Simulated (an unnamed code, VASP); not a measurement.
**Ti in VASP and in the unnamed code**

```
CELL_PARAMETERS angstrom
3.06800 0.00000 0.00000
-1.53400 2.65696 0.00000
0.00000 0.00000 4.31112
ATOMIC_POSITIONS crystal
Ti 0.33333 0.66667 0.25000
Ti 0.66667 0.33333 0.75000
```

Change from the starting cell: strain +0.040 along x and y, -0.080 along z, atoms carried along.

Alike in both runs: task single point; functional PBEsol; k mesh 18 × 18 × 10; occupations gaussian, width 0.15 eV; no spin polarisation.

```csv
,VASP,unnamed code
version,VASP 6.6.1,unnamed code
potentials or method,"VASP PAW PBE potentials, release 64 (Ti_sv)","scalar-relativistic, plane waves, PAW"
plane-wave cutoff (eV),520,420
valence electrons in the cell,24,24
```

|  | VASP | unnamed code | unnamed code less VASP |
| --- | --- | --- | --- |
| gap on the k mesh at the Fermi level (eV) | none | none | - |
| pressure (GPa) | -5.0 | -4.8 | +0.23 |
| traceless stress, the component that is largest in VASP (GPa) | 7.02 | 7.06 | +0.040 |

VASP's potentials were made for PBE, not for PBEsol. A gap of «none» marks a metal or a gap that the smearing closes.

Time and hardware:

- unnamed code: 11 s of wall time on 1 thread of an Intel Xeon at 2.5 GHz (Skylake/Cascade Lake), started by `dft run input.yaml --threads 1 --pin off --max-ram 2560MiB --backend cpu --events-out ev --progress --plain --runs-dir out`.

Each time is that of a single run on a shared host, so it is rough. A time includes anything else that the run computed. The unnamed code was a development build.
